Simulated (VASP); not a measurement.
# AlO2 (Pn-3m) in VASP: relaxation of cell and atoms with PBE

Aim: the relaxation of cell and atoms of AlO2 with PBE.

All numbers are computed with VASP 6.6.1; they aren't measurements. Logs are shortened: lines on timing, memory, paths and dates and some standing lists are left out, and cuts for length are marked.

## 1. The cell of the first run

Symmetry: Pn-3m, No. 224, cubic system. The conventional cell has a = 4.080 Å, b = 4.080 Å, c = 4.080 Å, α = 90.00°, β = 90.00°, γ = 90.00°. Within 2.3 Å of Al (site symmetry -43m) lie 4 O at 1.77 Å. Within 2.3 Å of O (site symmetry -3m) lie 2 Al at 1.77 Å.

## 2. Relaxation of cell and atoms, PBE, collinear spin, ferromagnetic start

Contents of INCAR:

```
SYSTEM = AlO2
PREC = Accurate
ENCUT = 600
EDIFF = 1E-6
ISMEAR = 0
SIGMA = 0.1
LREAL = .FALSE.
LASPH = .TRUE.
NELM = 150
ALGO = Normal
ISIF = 3
LWAVE = .FALSE.
LCHARG = .FALSE.
ISPIN = 2
MAGMOM = 0 0 0.46 0.46 0.46 0.46
LORBIT = 11
GGA = PE
IBRION = 2
NSW = 100
EDIFFG = -0.01
```

Contents of KPOINTS:

```
regular mesh
0
G
  10 10 10
  0 0 0
```

Contents of POSCAR:

```
AlO2
1.0
    4.0795943433      0.0000000000      0.0000000000
    0.0000000000      4.0795943433      0.0000000000
    0.0000000000      0.0000000000      4.0795943433
Al O
2 4
Direct
    0.0000000000      0.0000000000      0.0000000000
    0.5000000000      0.5000000000      0.5000000000
    0.2500000000      0.2500000000      0.2500000000
    0.2500000000      0.7500000000      0.7500000000
    0.7500000000      0.7500000000      0.2500000000
    0.7500000000      0.2500000000      0.7500000000
```

Potentials or basis: VASP PAW PBE potentials, release 64 (Al, O).

The run is started by

```
cat potpaw_PBE.64/Al/POTCAR potpaw_PBE.64/O/POTCAR > POTCAR
mpirun -np 1 vasp_std > vasp.out
```

OUTCAR:

```text
SYSTEM = AlO2
   PREC = Accurate
   ENCUT = 600
   EDIFF = 1E-6
   ISMEAR = 0
   LREAL = .FALSE.
   LASPH = .TRUE.
   NELM = 150
   ISIF = 3
   ISPIN = 2
   LORBIT = 11
   GGA = PE
   IBRION = 2
   NSW = 100
   EDIFFG = -0.01

 ion  position               nearest neighbor table
   1  0.000  0.000  0.000-   3 1.77   4 1.77   5 1.77   6 1.77
   2  0.500  0.500  0.500-   3 1.77   4 1.77   5 1.77   6 1.77
   3  0.250  0.250  0.250-   1 1.77   2 1.77
   4  0.250  0.750  0.750-   1 1.77   2 1.77
   5  0.750  0.750  0.250-   1 1.77   2 1.77
   6  0.750  0.250  0.750-   1 1.77   2 1.77

  LATTYP: Found a simple cubic cell.
 ALAT       =     4.0795943433

  Lattice vectors:

 A1 = (   4.0795943433,   0.0000000000,   0.0000000000)
 A2 = (   0.0000000000,   4.0795943433,   0.0000000000)
 A3 = (   0.0000000000,   0.0000000000,   4.0795943433)

Analysis of symmetry for initial positions (statically):
=====================================================================
 Subroutine PRICEL returns:
 Original cell was already a primitive cell.

 Routine SETGRP: Setting up the symmetry group for a
 simple cubic supercell.

 Subroutine GETGRP returns: Found 48 space group operations
 (whereof 24 operations were pure point group operations)
 out of a pool of 48 trial point group operations.

The static configuration has the point symmetry T_d .
 The point group associated with its full space group is O_h .

Analysis of symmetry for dynamics (positions and initial velocities):
=====================================================================
 Subroutine PRICEL returns:
 Original cell was already a primitive cell.

 Routine SETGRP: Setting up the symmetry group for a
 simple cubic supercell.

 Subroutine GETGRP returns: Found 48 space group operations
 (whereof 24 operations were pure point group operations)
 out of a pool of 48 trial point group operations.

The dynamic configuration has the point symmetry T_d .
 The point group associated with its full space group is O_h .

Analysis of structural, dynamic, and magnetic symmetry:
=====================================================================
 Subroutine PRICEL returns:
 Original cell was already a primitive cell.

 Routine SETGRP: Setting up the symmetry group for a
 simple cubic supercell.

 Subroutine GETGRP returns: Found 48 space group operations
 (whereof 24 operations were pure point group operations)
 out of a pool of 48 trial point group operations.

The overall configuration has the point symmetry T_d .
 The point group associated with its full space group is O_h .

[... 136 lines left out ...]
   LRPA    =     F    only Hartree local field effects (RPA)
 conjugate gradient relaxation of ions
 spin polarized calculation
 Gauss-broadening in eV      SIGMA  =   0.10
  energy-cutoff  :      600.00
  volume of cell :       67.90
 maximum number of plane-waves:      2301
 NGX is ok and might be reduce to    36

 number of electron      29.9999985 magnetization       1.9999973

 Free energy of the ion-electron system (eV)
  ---------------------------------------------------
  ext. energy  EPLUGINS =         0.00000000
  ---------------------------------------------------
  free energy    TOTEN  =       -38.98683834 eV

  energy without entropy =      -38.95880450  energy(sigma->0) =      -38.97282142

 E-fermi :   2.3634     XC(G=0): -10.0730

 val. band max:        2.3633495276   @ k =   0.4000   0.1000   0.0000
 cond. band min:       2.3743023642   @ k =   0.3000   0.1000   0.0000
 fundamental gap:      0.0109528366
 Fermi energy:         2.3633741151

 spin component 1

 k-point     1 :       0.0000    0.0000    0.0000
  band No.  band energies     occupation
      1     -16.0466      1.00000
      2     -14.4439      1.00000
      3     -14.4439      1.00000
      4     -14.4439      1.00000
      5      -3.9764      1.00000
      6      -1.2712      1.00000
[... 541 lines left out ...]
     19      11.0874      0.00000
     20      11.0954      0.00000

 [... further k-points ...]

 spin component 2

 k-point     1 :       0.0000    0.0000    0.0000
  band No.  band energies     occupation
      1     -15.3767      1.00000
      2     -13.6663      1.00000
      3     -13.6663      1.00000
      4     -13.6663      1.00000
      5      -3.7537      1.00000
      6      -0.8977      1.00000
[... 541 lines left out ...]
     19      11.1728      0.00000
     20      11.1857      0.00000

 [... further k-points ...]
[... 5 lines left out ...]
  --------------------------------------------------------------------------------------
  -------------------------------------------------------------------------------------
  Total       -0.0451855     -0.0451855     -0.0451855      0.0000000     -0.0000000      0.0000000
  in kB       -1.0662501     -1.0662501     -1.0662501      0.0000000     -0.0000000      0.0000000
  external PRESSURE =      -1.0662501 kB  Pullay stress =       0.0000000 kB

 VOLUME and BASIS-vectors are now :
 -----------------------------------------------------------------------------
  energy-cutoff  :      600.00
  volume of cell :       67.90
      direct lattice vectors                 reciprocal lattice vectors
     4.079594343  0.000000000  0.000000000     0.245122411  0.000000000  0.000000000
     0.000000000  4.079594343  0.000000000     0.000000000  0.245122411  0.000000000
     0.000000000  0.000000000  4.079594343     0.000000000  0.000000000  0.245122411

 POSITION                                       TOTAL-FORCE (eV/Angst)
 -----------------------------------------------------------------------------------
      0.00000      0.00000      0.00000        -0.000000      0.000000     -0.000000
      2.03980      2.03980      2.03980        -0.000000      0.000000     -0.000000
      1.01990      1.01990      1.01990         0.000000     -0.000000      0.000000
      1.01990      3.05970      3.05970        -0.000000     -0.000000      0.000000
      3.05970      3.05970      1.01990        -0.000000      0.000000     -0.000000
      3.05970      1.01990      3.05970         0.000000      0.000000     -0.000000
 -----------------------------------------------------------------------------------
    total drift:                                0.000000      0.000000     -0.000000

  FREE ENERGIE OF THE ION-ELECTRON SYSTEM (eV)
  ---------------------------------------------------
  free  energy   TOTEN  =       -38.9868383364 eV

  energy  without entropy=      -38.9588045006  energy(sigma->0) =      -38.97282142

 reached required accuracy - stopping structural energy minimisation

 total charge

# of ion       s       p       d       tot
------------------------------------------
    1        0.333   0.433   0.000   0.766
    2        0.333   0.433   0.000   0.766
    3        1.563   3.467   0.000   5.030
    4        1.563   3.467   0.000   5.030
    5        1.563   3.467   0.000   5.030
    6        1.563   3.467   0.000   5.030
--------------------------------------------------
tot          6.917  14.733   0.000  21.651

 magnetization (x)

# of ion       s       p       d       tot
------------------------------------------
    1       -0.006  -0.008   0.000  -0.014
    2       -0.006  -0.008   0.000  -0.014
    3        0.006   0.420   0.000   0.425
    4        0.006   0.420   0.000   0.425
    5        0.006   0.420   0.000   0.425
    6        0.006   0.420   0.000   0.425
--------------------------------------------------
tot          0.011   1.663   0.000   1.674
```

CONTCAR:

```text
AlO2
   1.00000000000000
     4.0795943433000001    0.0000000000000000    0.0000000000000000
     0.0000000000000000    4.0795943433000001    0.0000000000000000
     0.0000000000000000    0.0000000000000000    4.0795943433000001
  Al              O
     2     4
Direct
     0.0000000000000000    0.0000000000000000    0.0000000000000000
     0.5000000000000000    0.5000000000000000    0.5000000000000000
     0.2500000000000000    0.2500000000000000    0.2500000000000000
     0.2500000000000000    0.7500000000000000    0.7500000000000000
     0.7500000000000000    0.7500000000000000    0.2500000000000000
     0.7500000000000000    0.2500000000000000    0.7500000000000000

  0.00000000E+00  0.00000000E+00  0.00000000E+00
  0.00000000E+00  0.00000000E+00  0.00000000E+00
  0.00000000E+00  0.00000000E+00  0.00000000E+00
  0.00000000E+00  0.00000000E+00  0.00000000E+00
  0.00000000E+00  0.00000000E+00  0.00000000E+00
  0.00000000E+00  0.00000000E+00  0.00000000E+00
```

Run time: 68 s. Hardware: 1 thread of Intel Xeon 6975P-C (Granite Rapids), shared host; peak memory 0.31 GiB.

What came out:

* Free energy: -38.9868 eV
* Pressure after relaxing: -0.1 GPa
* Band gap on the k mesh: zero (filled and empty bands overlap)
* Net moment: 2.00 μB per cell
* Site moments: Al -0.01; O +0.42 μB
* Valence electrons inside the program's atomic spheres: Al 0.77; O 5.03

Final structure:
```
Al O
1.0
     4.07959    0.00000    0.00000
     0.00000    4.07959    0.00000
     0.00000    0.00000    4.07959
Al O
2 4
Direct
  0.00000 0.00000 0.00000
  0.50000 0.50000 0.50000
  0.25000 0.25000 0.25000
  0.25000 0.75000 0.75000
  0.75000 0.75000 0.25000
  0.75000 0.25000 0.75000
```

Caveat: the relaxation stopped at its first step, so nothing moved.
